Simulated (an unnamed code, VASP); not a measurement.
## MnAs in VASP and in the unnamed code

```
Mn As
1.0
     3.67232    0.03498   -0.00014
    -1.80587    3.20350   -0.01086
    -0.00021   -0.01936    5.75835
Mn As
2 2
Cartesian
  1.8180 3.1508 5.6008
  -1.6792 3.0728 2.7451
  -0.0391 2.0260 1.5819
  1.8641 0.9610 4.1859
```

Alike in both runs: task single point; functional r2SCAN; k mesh 5 × 5 × 3; occupations fermi-dirac, width 0.05 eV; collinear spin.

|  | VASP | unnamed code |
| --- | --- | --- |
| version | VASP 6.6.1 | unnamed code |
| potentials or method | VASP PAW PBE potentials, release 64 (Mn_pv, As), cutoff 520 eV | plane waves, PAW |
| valence electrons in the cell | 36 | 60 |

VASP gave:

```
pressure (GPa)                                                : 4.2
traceless stress, the component that is largest in VASP (GPa) : -3.72
rms of the force components (eV/Å)                            : 0.979
net moment per atom (μB)                                      : 1.80
size of the moment on the site where the two differ most (μB) : 3.47
```

**Question.** What did the unnamed code give for the same quantities?

**Answer.** Pressure (GPa): 4.1; traceless stress, the component that is largest in VASP (GPa): -3.72; rms of the force components (eV/Å): 0.974; net moment per atom (μB): 1.80; size of the moment on the site where the two differ most (μB): 3.26.

VASP's potentials were made for PBE, not for r2SCAN. Site moments also hang on the region over which each program counts them. Atom by atom the forces differ by 0.007 eV/Å (rms over components). VASP's potentials hold 36 valence electrons a cell and the unnamed code's 60, so a difference there can come from the potentials and not from the codes. The unnamed code's warnings: stability check not made, stress scf threshold loose.

The k mesh is coarse, so the values compare programs but aren't converged.
